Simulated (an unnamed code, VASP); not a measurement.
# One calculation of Li4In, two programs

```
Li In
1.0
     5.48803    0.45176   -0.45658
    -0.29461    4.61924    0.76503
    -3.40292   -1.43281    7.32939
Li In
8 2
Direct
  0.38410 0.39970 0.19385
  0.38380 0.89927 0.69357
  0.81176 0.40021 0.00329
  0.81113 0.90098 0.50279
  0.61570 0.90022 0.10597
  0.61640 0.40055 0.60638
  0.18826 0.90021 0.29696
  0.18896 0.39891 0.79728
  0.99979 0.89988 0.89965
  0.00011 0.40007 0.40027
```

Change from the starting cell: the structure that the rattled cell fell into.

Alike in both runs: functional PBE; k mesh 4 × 4 × 4; occupations gaussian, width 0.1 eV; no spin polarisation.

The unnamed code relaxed the structure, and its values are those at the end. VASP's run is a single point on that final structure, the one shown.

```csv
,VASP,unnamed code
version,VASP 6.6.1,unnamed code
potentials or method,"VASP PAW PBE potentials, release 64 (Li_sv, In_d)","scalar-relativistic, plane waves, PAW"
plane-wave cutoff (eV),520,420
valence electrons in the cell,50,50
```

```tsv
	VASP	unnamed code	unnamed code less VASP
gap on the k mesh at the Fermi level (eV)	none	none	-
rms of the force components (eV/Å)	0.005	0.005	+0.0001
```

A gap of «none» marks a metal or a gap that the smearing closes. The functional is the same, so the differences come from potentials, cutoffs and numerics.

Noted on VASP's run: the cutoff is under 1.25 times that of the potentials, so the pressure is a little rough.

Time and hardware:

|  | unnamed code | VASP |
| --- | --- | --- |
| wall time | 264 s | not given |
| run on | 1 thread | 1 core |
| processor | Arm Neoverse V1 | virtual AMD Turin |
| launch command | `dft run input.yaml --threads 1 --pin off --max-ram 2048MiB --backend cpu --events-out ev --progress --plain --runs-dir out` | `mpirun -np 1 vasp_std > vasp.out` |

Each run was timed once on a shared host, so it is rough. The unnamed code's time covers its whole relaxation, of 11 steps. The unnamed code was a development build.
